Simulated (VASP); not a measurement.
A run of VASP 6.6.1 is set up as follows.

File POSCAR:

```
Au
1.0
    0.0000000000      2.0615246515      2.0615246515
    2.0615246515      0.0000000000      2.0615246515
    2.0615246515      2.0615246515      0.0000000000
Au
1
Direct
    0.0000000000      0.0000000000      0.0000000000
```

The input INCAR.step1:

```
PREC = Accurate ; ENCUT = 440
EDIFF = 1E-5 ; ISMEAR = -1
SIGMA = 0.1 ; LREAL = F
LASPH = T ; NELM = 120
ALGO = Normal ; ISIF = 2
LWAVE = T ; LCHARG = F
NBANDS = 12 ; GGA = PE
GGA_COMPAT = F
```

The input INCAR.step2:

```
PREC = Accurate ; ENCUT = 440
EDIFF = 1E-6 ; ISMEAR = -1
SIGMA = 0.1 ; LREAL = F
LASPH = T ; NELM = 120
ALGO = Normal ; ISIF = 2
LWAVE = F ; LCHARG = F
METAGGA = R2SCAN ; LHFCALC = T
AEXX = 0.5 ; LMIXTAU = T
PRECFOCK = Normal ; NBANDS = 12
ISTART = 1 ; GGA_COMPAT = F
```

The input KPOINTS:

```
Automatic mesh
0
Gamma
  7 7 7
```

Potentials or basis: VASP PAW PBE potentials, release 64 (Au).

Command:

```console
$ cat potpaw_PBE.64/Au/POTCAR > POTCAR
$ cp INCAR.step1 INCAR
$ mpirun -np 1 vasp_std > vasp.out
$ cp INCAR.step2 INCAR
$ mpirun -np 1 vasp_std > vasp.out
```

(1) Predict the pressure.

(2) Predict the band gap on the k mesh.

## Answers

(1) -1.9 GPa.

(2) zero (an odd number of electrons rules out a gap without spin polarisation).

Caveat: the k points lie up to 0.38 Å⁻¹ apart, too coarse for converged energies and pressures of a metal; the PAW data sets were made with another functional, which shifts forces and pressure a little; spin-orbit coupling is left out, which moves the levels of the heavy elements.

Cost: the r2SCAN50 single point behind this needed 11 min on one MPI rank of virtual AMD Turin. The host was shared with other jobs, which can slow a run.
